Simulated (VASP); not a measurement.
NbSeS: single point with PBE+D3(BJ)

The system is NbSeS, a slab with vacuum.

```
Se Nb S
1.0
     3.37938    0.00000    0.00000
    -1.68969    2.92663    0.00000
     0.00000    0.00000   20.23951
Se Nb S
1 1 1
Direct
  0.66667 0.33333 0.41997
  0.00000 0.00000 0.50565
  0.66667 0.33333 0.58003
```

| Property | Result |
| --- | --- |
| Program | VASP 6.6.1 |
| Task | single point |
| Functional | PBE |
| Dispersion | D3(BJ) |
| Potentials or basis | VASP PAW PBE potentials, release 64 (Se, Nb_sv, S) |
| Cutoff | 400 eV |
| k mesh | 9 × 9 × 1 |
| Occupations | gaussian, width 0.05 eV |
| Spin | collinear spin, ferromagnetic start |
| Starting moments | [0.0, -0.12, 0.0] μB |
| Dipole correction | yes |
| Further INCAR settings | ALGO = Normal; EDIFF = 1e-06; NBANDS = 24; NELMDL = -8 |

| Quantity | Value |
| --- | --- |
| Largest force | 0.015 eV/Å |
| Net moment | 0.00 μB per cell |
| Valence electrons inside the program's atomic spheres | Se 3.87; Nb 10.58; S 3.73 |
| Dispersion energy per atom | -0.321 eV |

Forces on the atoms (eV/Å):
```
Se   0.000  0.000  0.015
Nb   0.000  0.000 -0.002
S    0.000  0.000 -0.013
```

Levels at points of the mesh, in eV from the Fermi level:
Spin up:
```csv
k point,band 8,band 9,band 10,band 11,band 12,band 13,band 14,band 15,band 16,band 17
"(0.00, 0.00, 0.00)",-2.28,-2.28,-1.47,-0.80,-0.80,0.83,3.06,3.06,3.27,3.27
```
Spin down:
```tsv
k point	band 10	band 11	band 12	band 13	band 14	band 15
(0.00, 0.00, 0.00)	-1.47	-0.80	-0.80	0.83	3.06	3.06
```

Wall time 3.6 min on 1 thread of Intel Xeon 6975P-C, on a shared host, peak memory 0.35 GiB.
